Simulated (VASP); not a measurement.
SrSiGe, 3 atoms in the cell. The structure is hexagonal, space group P-6m2 (No. 187). The conventional cell has a = 4.334 Å, b = 4.334 Å, c = 4.532 Å, α = 90.00°, β = 90.00°, γ = 120.00°. Within 4.6 Å of Sr (site symmetry -6m2) lie 6 Si at 3.38 Å and 6 Ge at 3.38 Å and 8 Sr at 4.33 to 4.53 Å. Si (site symmetry -6m2) has 3 Ge at 2.50 Å and 6 Sr at 3.38 Å within 3.4 Å. Within 3.4 Å of Ge (site symmetry -6m2) lie 3 Si at 2.50 Å and 6 Sr at 3.38 Å. 

```yaml
Program: VASP 6.6.1
Task: single point
Functional: PBEsol
Potentials_or_basis: VASP PAW PBE potentials, release 64 (Sr_sv, Si, Ge_d)
Cutoff: 520 eV
k_mesh: 9 × 9 × 8
Occupations: fermi-dirac, width 0.1 eV
Spin: no spin polarisation
Dipole_correction: no
Further_INCAR_settings: ALGO = Normal; EDIFF = 1e-06; NBANDS = 21
```

Potentials or basis: VASP PAW PBE potentials, release 64 (Sr_sv, Si, Ge_d).

Run with:

```console
$ cat potpaw_PBE.64/Sr_sv/POTCAR potpaw_PBE.64/Si/POTCAR potpaw_PBE.64/Ge_d/POTCAR > POTCAR
$ mpirun -np 1 vasp_std > vasp.out
```

Hardware: 1 thread of AMD EPYC 7R13 Processor (Zen 3) (shared host).

Task: How long does it take, and how much memory?

Result: Wall time 51 s on 1 thread of AMD EPYC 7R13 Processor (Zen 3), on a shared host, peak memory 0.22 GiB. Counts: scf iterations 11, k points 60.
